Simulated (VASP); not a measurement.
# Mo2N: single point with LDA

Mo2N:

```xyz
3
Lattice="1.4304 0.8259 4.8943 -1.4304 0.8259 4.8943 0.0000 -1.6517 4.8943" Properties=species:S:1:pos:R:3 pbc="T T T"
Mo    0.0000    0.0000    3.5712
Mo    0.0000    0.0000   11.1116
N     0.0000    0.0000    0.0000
```

| Property | Result |
| --- | --- |
| Program | VASP 6.6.1 |
| Task | single point |
| Functional | LDA |
| Potentials or basis | VASP PAW LDA potentials, release 64 (Mo_sv, N) |
| Cutoff | 600 eV |
| k mesh | 18 × 18 × 18 |
| Occupations | fermi-dirac, width 0.15 eV |
| Spin | no spin polarisation |

- Pressure: 1.4 GPa
- Largest force: 0.036 eV/Å
- Band gap on the k mesh: zero (an odd number of electrons rules out a gap without spin polarisation)

Forces on the atoms (eV/Å):
```
Mo   0.000  0.000 -0.036
Mo   0.000  0.000  0.036
N    0.000  0.000  0.000
```

Levels at points of the mesh, in eV from the Fermi level:
```csv
k point,band 14,band 15,band 16,band 17,band 18,band 19
"(0.00, 0.00, 0.00)",-1.77,-1.60,-1.60,-0.32,0.47,0.47
"(0.50, 0.00, 0.00)",-3.06,-1.29,-1.01,-0.45,2.95,3.00
"(0.50, 0.50, 0.00)",-2.74,-0.76,0.31,1.60,2.24,3.16
"(0.50, 0.50, 0.50)",-1.94,-1.55,-1.55,-0.40,-0.40,0.45
```

Run time: 27 min on 1 thread of Oxide Virtual Turin-like Processor (shared host), peak memory 0.58 GiB.
